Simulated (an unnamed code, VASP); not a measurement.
# Two plane-wave programs on ZnS

File POSCAR:

```
ZnS
1.0
    3.7305873134      0.0000000000      0.0000000000
   -1.8652936567      3.2307833844      0.0000000000
    0.0000000000      0.0000000000      6.2457351519
Zn S
2 2
Direct
    0.3333333333      0.6666666667      0.0053880718
    0.6666666667      0.3333333333      0.5053880718
    0.3333333333      0.6666666667      0.3796119282
    0.6666666667      0.3333333333      0.8796119282
```

INCAR.step1

```
  ALGO = Normal
  EDIFF = 1E-4
  ENCUT = 520
  GGA = PE
  ISMEAR = 0
  LASPH = T
  LCHARG = F
  LREAL = F
  LWAVE = T
  NBANDS = 26
  NELM = 80
  PREC = Accurate
  SIGMA = 0.05
```

The input INCAR.step2:

```
  ALGO = Normal
  EDIFF = 1E-6
  ENCUT = 520
  ISIF = 2
  ISMEAR = 0
  ISTART = 1
  LASPH = T
  LCHARG = F
  LMIXTAU = T
  LREAL = F
  LWAVE = F
  METAGGA = R2SCAN
  NBANDS = 26
  NELM = 80
  PREC = Accurate
  SIGMA = 0.05
```

KPOINTS

```
k-points
0
Gamma
  6 6 4
```

Input for the unnamed code:

```yaml
crystal:
  lattice:
    - [3.7305873134, 0.0, 0.0]
    - [-1.8652936567, 3.2307833844, 0.0]
    - [0.0, 0.0, 6.2457351519]
  atoms:
    - { symbol: Zn, position: [0.3333333333, 0.6666666667, 0.0053880718] }
    - { symbol: Zn, position: [0.6666666667, 0.3333333333, 0.5053880718] }
    - { symbol: S, position: [0.3333333333, 0.6666666667, 0.3796119282] }
    - { symbol: S, position: [0.6666666667, 0.3333333333, 0.8796119282] }
basis:
  ecutwfc: 500
kpoints:
  mp_grid: { grid: [6, 6, 4] }
hamiltonian:
  xc: r2scan
scf:
  occupations: { method: gaussian, width: 0.05 }
output:
  forces: true
  stress: true
  eigenvalues: true
```

Change from the starting cell: strain -0.0200 x Voigt [1, 1, 0, 0, 0, 0], atoms carried along.

Alike in both runs: task single point; functional r2SCAN; k mesh 6 × 6 × 4; occupations gaussian, width 0.05 eV; no spin polarisation.

|  | VASP | unnamed code |
| --- | --- | --- |
| version | VASP 6.6.1 | unnamed code |
| potentials or method | VASP PAW PBE potentials, release 64 (Zn, S) | scalar-relativistic, plane waves, PAW |
| plane-wave cutoff (eV) | 520 | 500 |
| valence electrons in the cell | 36 | 36 |

|  | VASP | unnamed code | unnamed code less VASP |
| --- | --- | --- | --- |
| gap on the k mesh at the Fermi level (eV) | 2.92 | 2.91 | -0.012 |
| least direct gap on the mesh (eV) | 2.92 | 2.91 | -0.012 |
| pressure (GPa) | 3.5 | 3.5 | -0.07 |
| traceless stress, the component that is largest in VASP (GPa) | -2.25 | -2.21 | +0.047 |
| rms of the force components (eV/Å) | 0.097 | 0.095 | -0.0016 |

VASP's potentials were made for PBE, not for r2SCAN. Atom by atom the forces differ by 0.002 eV/Å (rms over components). The functional is the same, so the differences come from potentials, cutoffs and numerics.

Time and hardware:

|  | unnamed code | VASP |
| --- | --- | --- |
| wall time | 6.7 s | not given |
| run on | 1 thread | 1 core |
| processor | Intel Xeon at 2.7 GHz | Intel Xeon 6975P-C (Granite Rapids) |
| launch command | `dft run input.yaml --threads 1 --pin off --max-ram 2560MiB --backend cpu --events-out ev --progress --plain --runs-dir out` | `mpirun -np 1 vasp_std > vasp.out` |

Each run was timed once on a host shared with other jobs, which can slow it. A run may also have computed things that aren't shown. The unnamed code was a development build. These times show the scale of the cost.
